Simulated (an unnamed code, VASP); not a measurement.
## Hf3SnS4: VASP beside the unnamed code

```
Hf Sn S
1.0
     4.39412    0.00000    0.00000
     0.00000    4.39412    0.00000
     0.00000    0.00000    8.73759
Hf Sn S
3 1 4
Direct
  0.50000 0.50000 0.67502
  0.50000 0.50000 0.32498
  0.00000 0.00000 0.00000
  0.00000 0.00000 0.50000
  0.50000 0.00000 0.82563
  0.00000 0.50000 0.82563
  0.50000 0.00000 0.17437
  0.00000 0.50000 0.17437
```

Change from the starting cell: species swapped into the CsZn4As3 type (P4/mmm, No. 123).

Alike in both runs: functional PBE; k mesh 3 × 3 × 1; occupations gaussian, width 0.15 eV; no spin polarisation.

The unnamed code relaxed the structure, and its values are those at the end. VASP's run is a single point on that final structure, the one shown.

|  | VASP | unnamed code |
| --- | --- | --- |
| version | VASP 6.6.1 | unnamed code |
| potentials or method | VASP PAW PBE potentials, release 64 (Hf_pv, Sn_d, S) | scalar-relativistic, plane waves, PAW |
| plane-wave cutoff (eV) | 500 | 420 |
| valence electrons in the cell | 68 | 116 |

|  | VASP | unnamed code | unnamed code less VASP |
| --- | --- | --- | --- |
| gap on the k mesh at the Fermi level (eV) | none | none | - |
| pressure (GPa) | -0.3 | 0.4 | +0.62 |
| rms of the force components (eV/Å) | 0.015 | 0.019 | +0.0036 |

A gap of «none» marks a metal or a gap that the smearing closes. VASP's potentials hold 68 valence electrons a cell and the unnamed code's 116, so a difference there can come from the potentials and not from the codes.

The k mesh is coarse, so the values compare programs but aren't converged. Neither program's run includes spin-orbit coupling.

How long it took:

- unnamed code: 42 s of wall time on 1 thread of an Intel Xeon at 2.7 GHz, started by `dft run input.yaml --threads 1 --pin off --max-ram 2560MiB --backend cpu --events-out ev --progress --plain --runs-dir out`.

Each run was timed once on a host shared with other jobs, which can slow it. The unnamed code's time covers its whole relaxation, of 9 steps. The unnamed code was a development build.
